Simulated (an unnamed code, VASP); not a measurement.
## One calculation of Be3ZnTe4, two programs

```
Be Zn Te
1.0
    -2.79492    2.79492    5.58983
     2.79492   -2.79492    5.58983
     2.79492    2.79492   -5.58983
Be Zn Te
3 1 4
Direct
  0.75000 0.25000 0.50000
  0.25000 0.75000 0.50000
  0.00000 0.00000 0.00000
  0.50000 0.50000 0.00000
  0.50000 0.00000 0.50000
  0.00000 0.50000 0.50000
  0.25000 0.25000 0.00000
  0.75000 0.75000 0.00000
```

Alike in both runs: task single point; functional PBE; k mesh 4 × 4 × 4; occupations gaussian, width 0.1 eV; no spin polarisation.

|  | VASP | unnamed code |
| --- | --- | --- |
| version | VASP 6.6.1 | unnamed code |
| potentials or method | VASP PAW PBE potentials, release 64 (Be, Zn, Te), cutoff 600 eV | scalar-relativistic, plane waves, PAW |
| valence electrons in the cell | 42 | 82 |

```csv
,VASP,unnamed code,unnamed code less VASP
gap on the k mesh at the Fermi level (eV),none,none,-
pressure (GPa),-3.2,-3.3,-0.06
rms of the force components (eV/Å),0.208,0.206,-0.0013
```

Atom by atom the forces differ by 0.001 eV/Å (rms over components). A gap of «none» marks a metal or a gap that the smearing closes. VASP's potentials hold 42 valence electrons a cell and the unnamed code's 82, so a difference there can come from the potentials and not from the codes.

The k mesh is coarse, so the values compare programs but aren't converged. Neither program's run includes spin-orbit coupling.

Time and hardware:

- unnamed code: 10 s of wall time on 1 thread of an Arm Neoverse V1, started by `dft run input.yaml --threads 1 --pin off --max-ram 2560MiB --backend cpu --events-out ev --progress --plain --runs-dir out`.

Each time is that of a single run on a shared host, so it is rough. A run may also have computed things that aren't shown. The unnamed code was a development build. These times show the scale of the cost.
